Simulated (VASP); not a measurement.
The system is Sn.

```xyz
3
Lattice="5.4110 0.0000 0.0000 -2.7055 4.6861 0.0000 0.0000 0.0000 3.3169" Properties=species:S:1:pos:R:3 pbc="T T T"
Sn    0.0000    0.0000    0.0000
Sn    0.0000    3.1240    1.6585
Sn    2.7055    1.5620    1.6585
```

This isn't the form of Sn at room conditions, which is tetragonal (white tin).

| Property | Result |
| --- | --- |
| Program | VASP 6.6.1 |
| Task | relaxation of cell and atoms |
| Functional | PBEsol |
| Potentials or basis | VASP PAW PBE potentials, release 64 (Sn_d) |
| Cutoff | 600 eV |
| k mesh | 7 × 7 × 10 |
| Occupations | fermi-dirac, width 0.1 eV |
| Spin | no spin polarisation |

At the start: pressure -3.0 GPa; volume 28.03 Å³/atom.

How do energy, volume and symmetry change on relaxing?

Over 8 steps the energy falls by 16.7 meV/atom and the volume is 26.32 Å³/atom (-6.1 %); space group P6/mmm (No. 191, to 0.1 Å) before and after.

The path:
```csv
step,energy change (eV),largest force (eV/Å),pressure (GPa),volume (Å³)
1,0.0000,0.0000,-2.96,84.10
2,-0.0475,0.0000,0.77,77.95
3,-0.0500,0.0000,0.01,79.01
4,-0.0500,0.0000,-0.06,79.11
5,-0.0502,0.0000,-0.07,79.10
6,-0.0502,0.0000,-0.06,79.09
7,-0.0502,0.0000,-0.06,79.09
8,-0.0502,0.0000,0.03,78.96
```

Final structure:
```
CELL_PARAMETERS angstrom
5.30901 0.00000 0.00000
-2.65451 4.59774 0.00000
0.00000 0.00000 3.23467
ATOMIC_POSITIONS crystal
Sn 0.00000 0.00000 0.00000
Sn 0.33333 0.66667 0.50000
Sn 0.66667 0.33333 0.50000
```

Caveat: the PAW data sets were made with another functional, which shifts forces and pressure a little.

Cost: the PBEsol cell relaxation behind this (3 atoms in its input) took 6.1 min on one MPI rank of Intel Xeon Platinum 8488C (Sapphire Rapids). Launch command: `mpirun -np 1 vasp_std > vasp.out`. The host was shared with other jobs.
